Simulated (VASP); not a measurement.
# Al (P6_3/mmc) in VASP: single point with PBEsol

Aim: the single point of Al with PBEsol.

Everything below comes from runs of VASP 6.6.1. Logs are shortened: lines on timing, memory, paths and dates and some standing lists are left out, and cuts for length are marked.

### Step 1. The cell of the first run

The structure is hexagonal, space group P6_3/mmc (No. 194). Conventional cell: a = 2.794 Å, b = 2.794 Å, c = 4.932 Å, α = 90.00°, β = 90.00°, γ = 120.00°. Al (site symmetry -6m2) has 12 Al at 2.79 to 2.95 Å within 3.7 Å.

This isn't the form of Al at room conditions, which is fcc.

### Step 2. Single point, PBEsol

INCAR reads:

```
SYSTEM = Al
PREC     = Accurate       ! precision mode
ENCUT    = 500            ! plane-wave cutoff, eV
EDIFF    = 1E-6           ! SCF threshold, eV
ISMEAR   = -1             ! smearing method
SIGMA    = 0.15           ! smearing width, eV
LREAL    = .False.        ! projectors in reciprocal space
LASPH    = .True.         ! aspherical terms in the spheres
NELM     = 120            ! most SCF steps
ALGO     = Normal         ! electronic algorithm
ISIF     = 2              ! what is computed and relaxed
LWAVE    = .False.        ! write WAVECAR
LCHARG   = .False.        ! write CHGCAR
GGA      = PS             ! functional
NBANDS   = 10             ! bands
GGA_COMPAT= .False.
```

KPOINTS reads:

```
regular mesh
0
Gamma
  14 14 7
  0 0 0
```

POSCAR reads:

```
Al
1.0
    2.7937056477      0.0000000000      0.0000000000
   -1.3968528288      2.4194200615      0.0000000000
    0.0000000000      0.0000000000      4.9323960632
Al
2
Direct
    0.6666666667      0.3333333333      0.7500000000
    0.3333333333      0.6666666667      0.2500000000
```

Potentials or basis: VASP PAW PBE potentials, release 64 (Al).

Launch:

```sh
$ cat potpaw_PBE.64/Al/POTCAR > POTCAR
$ mpirun -np 1 vasp_std > vasp.out
```

OUTCAR:

```text
SYSTEM = Al
   PREC = Accurate
   ENCUT = 500
   EDIFF = 1E-6
   ISMEAR = -1
   LREAL = .False.
   LASPH = .True.
   NELM = 120
   ISIF = 2
   GGA = PS

 ion  position               nearest neighbor table
   1  0.667  0.333  0.750-   2 2.95   2 2.95   2 2.95   2 2.95   2 2.95   2 2.95
   2  0.333  0.667  0.250-   1 2.95   1 2.95   1 2.95   1 2.95   1 2.95   1 2.95

  LATTYP: Found a hexagonal cell.
 ALAT       =     2.7937056477
 C/A-ratio  =     1.7655389240

  Lattice vectors:

 A1 = (   2.7937056477,   0.0000000000,   0.0000000000)
 A2 = (  -1.3968528288,   2.4194200615,   0.0000000000)
 A3 = (   0.0000000000,   0.0000000000,   4.9323960632)

Analysis of symmetry for initial positions (statically):
=====================================================================
 Subroutine PRICEL returns:
 Original cell was already a primitive cell.

 Routine SETGRP: Setting up the symmetry group for a
 hexagonal supercell.

 Subroutine GETGRP returns: Found 24 space group operations
 (whereof 12 operations were pure point group operations)
 out of a pool of 24 trial point group operations.

The static configuration has the point symmetry D_3d.
 The point group associated with its full space group is D_6h.

Analysis of symmetry for dynamics (positions and initial velocities):
=====================================================================
 Subroutine PRICEL returns:
 Original cell was already a primitive cell.

 Routine SETGRP: Setting up the symmetry group for a
 hexagonal supercell.

 Subroutine GETGRP returns: Found 24 space group operations
 (whereof 12 operations were pure point group operations)
 out of a pool of 24 trial point group operations.

The dynamic configuration has the point symmetry D_3d.
 The point group associated with its full space group is D_6h.

 Subroutine INISYM returns: Found 24 space group operations
 (whereof 12 operations are pure point group operations),
 and found     1 'primitive' translations

----------------------------------------------------------------------------------------

                                     Primitive cell

  volume of cell :      33.3388

  direct lattice vectors                    reciprocal lattice vectors
     2.793705648  0.000000000  0.000000000     0.357947517  0.206661096  0.000000000
    -1.396852829  2.419420061  0.000000000     0.000000000  0.413322191  0.000000000
     0.000000000  0.000000000  4.932396063     0.000000000  0.000000000  0.202741221

  length of vectors
     2.793705648  2.793705650  4.932396063     0.413322191  0.413322191  0.202741221

  position of ions in fractional coordinates (direct lattice)
     0.666666667  0.333333333  0.750000000
     0.333333333  0.666666667  0.250000000

  ion indices of the primitive-cell ions
   primitive index   ion index
                 1           1
                 2           2

----------------------------------------------------------------------------------------

 KPOINTS: regular mesh

Automatic generation of k-mesh.
 Grid dimensions read from file:
 generate k-points for:   14   14    7

 Generating k-lattice:

  Cartesian coordinates                     Fractional coordinates (reciprocal lattice)
     0.025567680  0.014761507  0.000000000     0.071428571  0.000000000  0.000000000
     0.000000000  0.029523014  0.000000000     0.000000000  0.071428571  0.000000000
     0.000000000  0.000000000  0.028963032     0.000000000  0.000000000  0.142857143

  Length of vectors
     0.029523014  0.029523014  0.028963032

  Shift w.r.t. Gamma in fractional coordinates (k-lattice)
     0.000000000  0.000000000  0.000000000

 Subroutine IBZKPT returns following result:
 ===========================================

 Found     96 irreducible k-points:

 Following reciprocal coordinates:
            Coordinates               Weight
  0.000000  0.000000  0.000000      1.000000
  0.071429  0.000000  0.000000      6.000000
  0.142857 -0.000000  0.000000      6.000000
  0.214286 -0.000000  0.000000      6.000000
  0.285714 -0.000000  0.000000      6.000000
  0.357143  0.000000  0.000000      6.000000
[... 16 lines left out ...]
  0.285714  0.285714  0.000000      6.000000
  0.357143  0.285714  0.000000      6.000000
 [... further k-points ...]
   k-points           NKPTS =     96   k-points in BZ     NKDIM =     96   number of bands    NBANDS=     10
   number of dos      NEDOS =    301   number of ions     NIONS =      2
   total plane-waves  NPLWV =  14400
   dimension x,y,z NGX =    20 NGY =   20 NGZ =   36
   dimension x,y,z NGXF=    40 NGYF=   40 NGZF=   72
   ions per type =               2
   NGX,Y,Z   is equivalent  to a cutoff of  11.90, 11.90, 12.13 a.u.
   NGXF,Y,Z  is equivalent  to a cutoff of  23.80, 23.80, 24.27 a.u.
 SYSTEM =  Al
   PREC   = accura    normal or accurate (medium, high low for compatibility)
   ISTART =      0    job   : 0-new  1-cont  2-samecut
   ICHARG =      2    charge: 1-file 2-atom 10-const
   ISPIN  =      1    spin polarized calculation?
   LNONCOLLINEAR =      F non collinear calculations
   LSORBIT =      F    spin-orbit coupling
   LASPH  =      T    aspherical Exc in radial PAW
   ENCUT  =  500.0 eV  36.75 Ry    6.06 a.u.   5.09  5.09  8.99*2*pi/ulx,y,z
   NELM   =    120;   NELMIN=  2; NELMDL= -5     # of ELM steps
   EDIFF  = 0.1E-05   stopping-criterion for ELM
   LREAL  =      F    real-space projection
   EDIFFG = 0.1E-04   stopping-criterion for IOM
   NSW    =      0    number of steps for IOM
   IBRION =     -1    ionic relax: 0-MD 1-quasi-New 2-CG
   NFREE  =      0    steps in history (QN), initial steepest desc. (CG)
   ISIF   =      2    stress and relaxation
   ISYM   =      2    0-nonsym 1-usesym 2-fastsym
   POTIM  = 0.5000    time-step for ionic-motion
   TEBEG  =    0.0;   TEEND  =   0.0 temperature during run
   PSTRESS=    0.0 pullay stress
   NELECT =       6.0000    total number of electrons
   NUPDOWN=      -1.0000    fix difference up-down
   EMIN   =  10.00;   EMAX   =-10.00  energy-range for DOS
   EFERMI =   0.00;   METHOD = LEGACY
   ISMEAR =    -1;   SIGMA  =   0.15  broadening in eV -4-tet -1-fermi 0-gaus
   EFERMI_NEDOS =   21; number of points for ismear=-14 and -15
   IALGO  =     38    algorithm
   IMIX   =      4    mixing-type and parameters
     AMIX     =   0.40;   BMIX     =  1.00
     AMIX_MAG =   1.60;   BMIX_MAG =  1.00
  volume/ion in A,a.u.               =      16.67       112.49
  Fermi-wavevector in a.u.,A,eV,Ry     =   0.924291  1.746656 11.623640  0.854313
  Thomas-Fermi vector in A             =   2.050021
   LORBIT       =      0    0 simple, 1 ext, 2 COOP (PROOUT), +10 PAW based schemes
   GGA     = PS    functional components
   LHFCALC =     F    Hartree Fock is set to
   AEXX    =    0.0000 exact exchange contribution
   IVDW    =     0    specifies the selected vdW correction
   LEPSILON=     F    determine dielectric tensor
   LRPA    =     F    only Hartree local field effects (RPA)
 non-spin polarized calculation
  energy-cutoff  :      500.00
  volume of cell :       33.34
 maximum number of plane-waves:       858
   NGX = 11   NGY = 11   NGZ = 17

 number of electron       6.0000000 magnetization

 Free energy of the ion-electron system (eV)
  ---------------------------------------------------
  ext. energy  EPLUGINS =         0.00000000
  ---------------------------------------------------
  free energy    TOTEN  =        -8.13091369 eV

  energy without entropy =       -8.07159164  energy(sigma->0) =       -8.10125267

 E-fermi :   7.8142     XC(G=0): -10.2175

 val. band max:        7.7894009811   @ k =   0.3571   0.0714   0.4286
 cond. band min:       7.8312106764   @ k =   0.3571   0.2857   0.2857
 fundamental gap:      0.0418096953
 Fermi energy:         7.8142310438

 k-point     1 :       0.0000    0.0000    0.0000
  band No.  band energies     occupation
      1      -3.2233      2.00000
      2       2.5468      2.00000
      3       2.9232      2.00000
      4      18.5987      0.00000
      5      19.5852      0.00000
      6      19.5891      0.00000
      7      19.5891      0.00000
      8      19.7310      0.00000
      9      19.7310      0.00000
     10      22.8322      0.00000

 k-point     2 :       0.0714    0.0000    0.0000
  band No.  band energies     occupation
      1      -3.0943      2.00000
      2       2.6733      2.00000
      3       3.0438      2.00000
      4      17.1381      0.00000
      5      18.2416      0.00000
      6      18.6451      0.00000
      7      19.6679      0.00000
      8      20.0020      0.00000
      9      21.2589      0.00000
     10      22.1916      0.00000

 k-point     3 :       0.1429   -0.0000    0.0000
  band No.  band energies     occupation
      1      -2.7082      2.00000
      2       3.0507      2.00000
      3       3.4056      2.00000
      4      14.4134      0.00000
      5      17.0424      0.00000
      6      17.9954      0.00000
      7      18.9431      0.00000
      8      19.6796      0.00000
      9      20.5754      0.00000
     10      20.9048      0.00000

 k-point     4 :       0.2143   -0.0000    0.0000
  band No.  band energies     occupation
      1      -2.0672      2.00000
      2       3.6721      2.00000
      3       4.0086      2.00000
      4      11.7604      0.00000
      5      16.0624      0.00000
      6      16.4085      0.00000
      7      17.4941      0.00000
      8      17.7531      0.00000
      9      20.5752      0.00000
     10      20.6669      0.00000
[... 222 lines left out ...]
 k-point    22 :       0.3571    0.2143    0.0000
  band No.  band energies     occupation
      1       2.9463      2.00000
      2       4.6344      2.00000
      3       7.7264      1.28455
      4       8.7616      0.00361
      5       8.8176      0.00249
      6      10.6072      0.00000
      7      10.8624      0.00000
      8      13.9195      0.00000
      9      14.1413      0.00000
     10      22.7958      0.00000

 k-point    23 :       0.2857    0.2857    0.0000
  band No.  band energies     occupation
      1       2.8246      2.00000
      2       6.0603      1.99998
      3       6.2420      1.99994
      4       8.6681      0.00672
      5       8.7008      0.00541
      6      11.6700      0.00000
      7      11.7793      0.00000
      8      12.6381      0.00000
      9      12.8143      0.00000
     10      24.7330      0.00000

 k-point    24 :       0.3571    0.2857    0.0000
  band No.  band energies     occupation
      1       4.3807      2.00000
      2       4.4266      2.00000
      3       6.0604      1.99998
      4       9.5103      0.00002
      5       9.8900      0.00000
      6      10.5196      0.00000
      7      10.9699      0.00000
      8      12.2332      0.00000
      9      12.3800      0.00000
     10      25.2946      0.00000

 [... further k-points ...]

------------------------ aborting loop because EDIFF is reached ----------------------------------------

  FORCE on cell =-STRESS in cart. coord.  units (eV):
  Direction    XX          YY          ZZ          XY          YZ          ZX
  --------------------------------------------------------------------------------------
  -------------------------------------------------------------------------------------
  Total        0.0741633      0.0741633     -0.7340833     -0.0000000      0.0000000      0.0000000
  in kB        3.5640972      3.5640972    -35.2781704     -0.0000000      0.0000000      0.0000000
  external PRESSURE =      -9.3833254 kB  Pullay stress =       0.0000000 kB

 VOLUME and BASIS-vectors are now :
 -----------------------------------------------------------------------------
  energy-cutoff  :      500.00
  volume of cell :       33.34
      direct lattice vectors                 reciprocal lattice vectors
     2.793705648  0.000000000  0.000000000     0.357947517  0.206661096  0.000000000
    -1.396852829  2.419420061  0.000000000     0.000000000  0.413322191  0.000000000
     0.000000000  0.000000000  4.932396063     0.000000000  0.000000000  0.202741221

 POSITION                                       TOTAL-FORCE (eV/Angst)
 -----------------------------------------------------------------------------------
      1.39685      0.80647      3.69930         0.000000     -0.000000      0.000000
     -0.00000      1.61295      1.23310        -0.000000      0.000000      0.000000
 -----------------------------------------------------------------------------------
    total drift:                                0.000000     -0.000000     -0.000000

  FREE ENERGIE OF THE ION-ELECTRON SYSTEM (eV)
  ---------------------------------------------------
  free  energy   TOTEN  =        -8.1309136942 eV

  energy  without entropy=       -8.0715916378  energy(sigma->0) =       -8.10125267
```

Run time: 14 s. Hardware: 1 thread of Intel Xeon 8481C, shared host; peak memory 0.15 GiB.

What came out:

- Free energy: -8.1309 eV
- Pressure: -0.9 GPa
- Band gap on the k mesh: zero (bands 3 and 4 overlap by 5.27 eV)

Caveat: the PAW data sets were made with another functional, which shifts forces and pressure a little.

The gap in the log of VASP goes by the Fermi energy; the results here count the filled bands.